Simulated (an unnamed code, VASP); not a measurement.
# Ir in VASP and in the unnamed code

```
Ir
1.0
     0.00000    1.90609    1.90609
     1.90609    0.00000    1.90609
     1.90609    1.90609    0.00000
Ir
1
Direct
  0.00000 0.00000 0.00000
```

Alike in both runs: task single point; functional LDA; k mesh 14 × 14 × 14; occupations methfessel-paxton of order 1, width 0.3 eV; no spin polarisation.

```csv
,VASP,unnamed code
version,VASP 6.6.1,unnamed code
potentials or method,"VASP PAW LDA potentials, release 64 (Ir), cutoff 520 eV","plane waves (420 eV) with PAW, scalar-relativistic"
valence electrons in the cell,9,17
```

The unnamed code gave:

```
pressure (GPa) : -0.2
```

**Question.** Which values does VASP return?

**Answer.** Pressure (GPa): 2.4.

LDA's correlation is that of Perdew and Zunger in VASP and of Perdew and Wang (1992) in the unnamed code. VASP's potentials hold 9 valence electrons a cell and the unnamed code's 17, so a difference there can come from the potentials and not from the codes.

Spin-orbit coupling is off throughout.

Run times:

- unnamed code: 0.59 s of wall time on 2 threads of an Arm Neoverse V2, started by `dft run input.yaml --threads 2 --pin off --max-ram 5120MiB --backend cpu --events-out ev --progress --plain --runs-dir out`.

Each run was timed once on a shared host, so it is rough. A run may also have computed things that aren't shown. The unnamed code was a development build.
